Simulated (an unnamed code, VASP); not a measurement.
Two plane-wave programs on Mo

```
CELL_PARAMETERS angstrom
3.12931 0.00000 0.00000
0.00000 3.12931 0.00000
0.00000 0.00000 25.95257
ATOMIC_POSITIONS crystal
Mo 0.50000 0.50000 0.28899
Mo 0.00000 0.00000 0.34928
Mo 0.50000 0.50000 0.40957
Mo 0.00000 0.00000 0.46986
Mo 0.50000 0.50000 0.53014
Mo 0.00000 0.00000 0.59043
Mo 0.50000 0.50000 0.65072
Mo 0.00000 0.00000 0.71101
```

Alike in both runs: task single point; functional PBEsol; k mesh 11 × 11 × 1; occupations gaussian, width 0.1 eV; no spin polarisation.

|  | VASP | unnamed code |
| --- | --- | --- |
| version | VASP 6.6.1 | unnamed code |
| potentials or method | VASP PAW PBE potentials, release 64 (Mo_sv) | scalar-relativistic, plane waves, PAW |
| plane-wave cutoff (eV) | 520 | 420 |
| valence electrons in the cell | 112 | 112 |

|  | VASP | unnamed code | unnamed code less VASP |
| --- | --- | --- | --- |
| gap on the k mesh at the Fermi level (eV) | none | none | - |
| rms of the force components (eV/Å) | 0.665 | 0.667 | +0.0027 |

VASP's potentials were made for PBE, not for PBEsol. Atom by atom the forces differ by 0.008 eV/Å (rms over components). A gap of «none» marks a metal or a gap that the smearing closes. The unnamed code's warnings: xc potential rough in thin density.

Run times:

- unnamed code: 51 s of wall time on 1 thread of an Intel Xeon Platinum 8259CL (Skylake/Cascade Lake), started by `dft run input.yaml --threads 1 --pin off --max-ram 2560MiB --backend cpu --events-out ev --progress --plain --runs-dir out`.

Each run was timed once on a host shared with other jobs, which can slow it. A time includes anything else that the run computed. The unnamed code was a development build. These times show the scale of the cost.
